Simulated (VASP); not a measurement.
LuIn2BrO2:

```
Lu In Br O
1.0
     4.42428    0.00000    0.00000
     0.00000    4.42428    0.00000
     0.00000    0.00000    5.81736
Lu In Br O
1 2 1 2
Direct
  0.00000 0.00000 0.50000
  0.50000 0.50000 0.27038
  0.50000 0.50000 0.72962
  0.00000 0.00000 0.00000
  0.00000 0.50000 0.00000
  0.50000 0.00000 0.00000
```

The cell was generated, and may not be a known phase.

```yaml
Program: VASP 6.6.1
Task: relaxation of cell and atoms
Functional: PBE
Potentials_or_basis: VASP PAW PBE potentials, release 64 (Lu, In_d, Br, O)
Cutoff: 600 eV
k_mesh: 3 × 3 × 2
Occupations: gaussian, width 0.15 eV
Spin: no spin polarisation
```

At the start: pressure 5.3 GPa; volume 18.98 Å³/atom.

Q: How do energy, volume and symmetry change on relaxing?

A: Over 6 steps the energy falls by 81.4 meV/atom and the volume is 20.85 Å³/atom (+9.9 %); space group P4/mmm (No. 123, to 0.1 Å) before and after.

Step by step:
```
step  energy change (eV)  largest force (eV/Å)  pressure (GPa)  volume (Å³)
   1              0.0000                2.0186            5.31       113.87
   2             -0.4187                0.8177           -0.40       124.54
   3             -0.4360                0.6091           -1.47       127.53
   4             -0.4832                0.1150            0.02       124.96
   5             -0.4844                0.0118            0.34       124.50
   6             -0.4881                0.0299            0.13       125.11
```

Final structure:
```
Lu In Br O
1.0
     4.55797    0.00000    0.00000
     0.00000    4.55797    0.00000
     0.00000    0.00000    6.02225
Lu In Br O
1 2 1 2
Direct
  0.00000 0.00000 0.50000
  0.50000 0.50000 0.24059
  0.50000 0.50000 0.75941
  0.00000 0.00000 0.00000
  0.00000 0.50000 0.00000
  0.50000 0.00000 0.00000
```

Caveat: the k points lie up to 0.52 Å⁻¹ apart in the final cell, too coarse for converged energies and pressures of a metal.

Run time: the PBE cell relaxation behind this (6 atoms in its input) needed 9 min on one MPI rank of Intel Xeon 8481C. The command was `mpirun -np 1 vasp_std > vasp.out`. The host was shared, so the time is rough.
